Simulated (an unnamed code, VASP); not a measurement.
## MgSe: VASP beside the unnamed code

```
Mg Se
1.0
     0.00000    2.96843    2.96843
     2.96843    0.00000    2.96843
     2.96843    2.96843    0.00000
Mg Se
1 1
Cartesian
  0.0000 0.0000 0.0000
  1.4842 1.4842 1.4842
```

Alike in both runs: functional PBEsol; k mesh 8 × 8 × 8; occupations gaussian, width 0.02 eV; no spin polarisation.

The unnamed code relaxed the structure, and its values are those at the end. VASP's run is a single point on that final structure, the one shown.

```csv
,VASP,unnamed code
version,VASP 6.6.1,unnamed code
potentials or method,"VASP PAW PBE potentials, release 64 (Mg, Se), cutoff 600 eV","scalar-relativistic, plane waves, PAW"
valence electrons in the cell,8,26
```

```csv
,VASP,unnamed code,unnamed code less VASP
gap on the k mesh at the Fermi level (eV),2.52,2.52,-0.002
least direct gap on the mesh (eV),2.52,2.52,-0.002
pressure (GPa),0.0,0.0,0.00
```

VASP's potentials were made for PBE, not for PBEsol, and the unnamed code warns of the same on its side. The functional is the same, so the differences come from potentials, cutoffs and numerics. VASP's potentials hold 8 valence electrons a cell and the unnamed code's 26, so a difference there can come from the potentials and not from the codes.

Cost of the runs:

- unnamed code: 1.6 s of wall time on 8 threads of an Intel Xeon Platinum 8488C (Sapphire Rapids), started by `dft run input.yaml --threads 8 --pin off --max-ram 22528MiB --backend cpu --events-out ev --progress --plain --runs-dir out`.

Each time is that of a single run on a host shared with other jobs, which can slow it. The unnamed code's time covers its whole relaxation, of 4 steps. The unnamed code was a development build. These times show the scale of the cost.
